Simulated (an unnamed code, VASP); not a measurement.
**Two plane-wave programs on Ni**

INCAR

```
SYSTEM = Ni
  PREC = Accurate
  ENCUT = 520
  EDIFF = 1E-6
  ISMEAR = -1
  SIGMA = 0.1
  LREAL = .FALSE.
  LASPH = .TRUE.
  NELM = 60
  ALGO = Normal
  ISIF = 2
  LWAVE = .FALSE.
  LCHARG = .FALSE.
  GGA = B5
  ALDAX = 1.0
  AGGAX = 1.0
  AGGAC = 1.0
  ALDAC = 0.0
  NBANDS = 28
```

File KPOINTS:

```
Automatic mesh
0
G
  16 16 5
  0 0 0
```

File POSCAR:

```
Ni
1.0
    2.5906858287      0.0000000000      0.0000000000
   -1.2953429144      2.2435997409      0.0000000000
    0.0000000000      0.0000000000      8.4952223351
Ni
4
Direct
    0.0000000000      1.0000000000      0.0000000000
    0.0000000000      1.0000000000      0.5000000000
    0.3333333333      0.6666666667      0.2500000000
    0.6666666667      0.3333333333      0.7500000000
```

Input for the unnamed code:

```yaml
crystal:
  lattice:
    - [2.5906858287, 0.0, 0.0]
    - [-1.2953429144, 2.2435997409, 0.0]
    - [0.0, 0.0, 8.4952223351]
  atoms:
    - { symbol: Ni, position: [0.0, 1.0, 0.0] }
    - { symbol: Ni, position: [0.0, 1.0, 0.5] }
    - { symbol: Ni, position: [0.3333333333, 0.6666666667, 0.25] }
    - { symbol: Ni, position: [0.6666666667, 0.3333333333, 0.75] }
hamiltonian:
  xc: blyp
  pseudopotentials:
    kind: paw
    paw:
      Ni: "pseudopotentials/Ni.paw"
basis:
  ecutwfc: 420
  fft_grid_basis: typed
kpoints:
  mp_grid: { grid: [16, 16, 5], shift: [0, 0, 0] }
magnetization:
  spin_polarized: false
scf:
  occupations: { method: fermi_dirac, width: 0.1 }
  lower_state_search: "off"
output:
  stress: true
```

Alike in both runs: task single point; functional BLYP; k mesh 16 × 16 × 5; occupations fermi-dirac, width 0.1 eV; no spin polarisation.

```csv
,VASP,unnamed code
version,VASP 6.6.1,unnamed code
potentials or method,"VASP PAW PBE potentials, release 64 (Ni)","plane waves (420 eV) with PAW, scalar-relativistic"
plane-wave cutoff (eV),520,420
valence electrons in the cell,40,72
```

VASP gave:

- pressure (GPa): -10.4

Problem. What did the unnamed code give for the same quantities?

Solution. Pressure (GPa): -10.8.

VASP's potentials were made for PBE, not for BLYP. VASP's potentials hold 40 valence electrons a cell and the unnamed code's 72, so a difference there can come from the potentials and not from the codes.

Run times:

|  | unnamed code | VASP |
| --- | --- | --- |
| wall time | 4.4 s | not given |
| run on | 2 threads | 1 core |
| processor | AMD EPYC 7R43 (Zen 3) | Intel Xeon 6975P-C (Granite Rapids) |
| launch command | `dft run input.yaml --threads 2 --pin off --max-ram 5120MiB --backend cpu --events-out ev --progress --plain --runs-dir out` | `mpirun -np 1 vasp_std > vasp.out` |

Each time is that of a single run on a shared host, so it is rough. A time includes anything else that the run computed. The unnamed code was a development build. These times show the scale of the cost.
